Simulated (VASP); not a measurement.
**CuB16P16 (a cell with a defect): single point with PBE**

System: CuB16P16 (a cell with a defect).

```xyz
33
Lattice="-4.5481 4.5481 -4.5481 4.5481 4.5481 4.5481 4.5481 -4.5481 -4.5481" Properties=species:S:1:pos:R:3 pbc="T T T"
B    -0.0426   -0.0007    0.0044
B     4.4639   -2.3143   -2.2045
B     4.5055    0.0023    0.0010
B     4.4647    2.3414    2.2359
B     2.2364   -2.2822   -4.5444
B     2.2395    0.0004   -2.2836
B     2.2352    2.2228    0.0113
B     2.2499    4.5629    2.3153
B    -0.0043    0.0187   -4.5279
B     0.0512    2.3669   -2.1787
B    -0.0825    4.5531    0.0053
B     4.5579    2.2486   -2.2971
B    -2.2985    2.3134   -4.5314
B    -2.3115    4.5500   -2.2810
B     2.2397    2.2634   -4.5459
B     2.2349    4.5574   -2.3237
P     3.3738   -3.4123   -3.4057
P     3.3532   -1.1283   -1.1215
P     3.3743    1.1409    1.1371
P     3.3538    3.4252    3.4213
P     1.1032   -1.1257   -3.4282
P     1.1225    1.1223   -1.1158
P     1.0094    3.3083    1.2049
P     5.6549    1.1254   -1.1314
P    -1.0316    1.2706   -3.2764
P    -1.1893    3.4352   -1.1112
P     3.3819    1.1406   -3.4058
P     3.4154    3.3443   -1.2025
P    -3.4417    3.4149   -3.4207
P     1.1038    1.1181   -5.6720
P     1.1220    3.4301   -3.4241
P     1.0093    5.7504   -1.2371
Cu    2.2524    4.6385    0.0936
```

```json
{
 "Program": "VASP 6.6.1",
 "Task": "single point",
 "Functional": "PBE",
 "Potentials or basis": "VASP PAW PBE potentials, release 64 (B, P, Cu)",
 "Cutoff": "520 eV",
 "k mesh": "1 × 1 × 1",
 "Occupations": "fermi-dirac, width 0.01 eV",
 "Spin": "no spin polarisation",
 "Dipole correction": "no",
 "Charge": "1",
 "Further INCAR settings": "LREAL = Auto; ALGO = Normal; EDIFF = 1e-06; NBANDS = 92; NELECT = 138.0"
}
```

| Item | Value |
| --- | --- |
| Largest force | 0.429 eV/Å |

Forces on the atoms (eV/Å):
```
B    0.011  0.008  0.005
B   -0.004 -0.010  0.006
B    0.012  0.008  0.005
B   -0.011  0.007 -0.009
B    0.004  0.019  0.000
B    0.003  0.009  0.023
B    0.013 -0.004  0.009
B   -0.015  0.021  0.020
B    0.034  0.007  0.010
B   -0.029 -0.027 -0.033
B   -0.030  0.017  0.042
B    0.015 -0.014 -0.019
B   -0.014  0.023  0.020
B    0.005  0.001  0.023
B    0.005  0.019  0.008
B    0.012  0.011 -0.009
P   -0.014 -0.002 -0.001
P    0.003  0.009  0.025
P   -0.014 -0.006  0.006
P    0.002  0.019  0.013
P    0.009  0.021  0.014
P   -0.012  0.007  0.015
P    0.015  0.049  0.066
P    0.005  0.007  0.020
P   -0.054 -0.036 -0.033
P    0.006  0.017  0.012
P   -0.018 -0.004 -0.008
P    0.084 -0.004 -0.002
P    0.005  0.017  0.005
P    0.005  0.016  0.018
P   -0.011  0.017  0.013
P    0.026  0.076  0.039
Cu  -0.048 -0.298 -0.304
```

Levels at points of the mesh, in eV from the Fermi level:
```
           k point  band 67  band 68  band 69  band 70  band 71  band 72
(0.00, 0.00, 0.00)    -0.38    -0.34    -0.27     0.67     0.97     0.97
```

Wall time 120 s on 1 thread of Intel(R) Xeon(R) Processor (Emerald Rapids), on a shared host, peak memory 0.45 GiB.

Caveat: the k points lie up to 0.98 Å⁻¹ apart, too coarse for converged energies, forces and pressures; the cell carries a net charge on a neutralising background, which shifts energy and pressure; the cell is charged against a uniform background, so pressure and absolute levels hang on convention.
